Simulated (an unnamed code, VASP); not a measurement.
**One calculation of Ir, two programs**

```
CELL_PARAMETERS angstrom
2.72921 0.00000 0.00000
-1.36461 2.36357 0.00000
0.00000 0.00000 4.42202
ATOMIC_POSITIONS crystal
Ir 0.66667 0.33333 0.75000
Ir 0.33333 0.66667 0.25000
```

Alike in both runs: functional r2SCAN; k mesh 18 × 18 × 10; occupations gaussian, width 0.1 eV; no spin polarisation.

The unnamed code relaxed the structure, and its values are those at the end. VASP's run is a single point on that final structure, the one shown.

|  | VASP | unnamed code |
| --- | --- | --- |
| version | VASP 6.6.1 | unnamed code |
| potentials or method | VASP PAW PBE potentials, release 64 (Ir_sv_GW) | scalar-relativistic, plane waves, PAW |
| plane-wave cutoff (eV) | 620 | 500 |
| valence electrons in the cell | 34 | 34 |

The unnamed code gave:

```
gap on the k mesh at the Fermi level (eV) : none
pressure (GPa)                            : 0.0
```

Problem. What did VASP give for the same quantities?

Solution. gap on the k mesh at the Fermi level (eV): none; pressure (GPa): -0.9.

VASP's potentials were made for PBE, not for r2SCAN. A gap of «none» marks a metal or a gap that the smearing closes.

Neither program's run includes spin-orbit coupling.
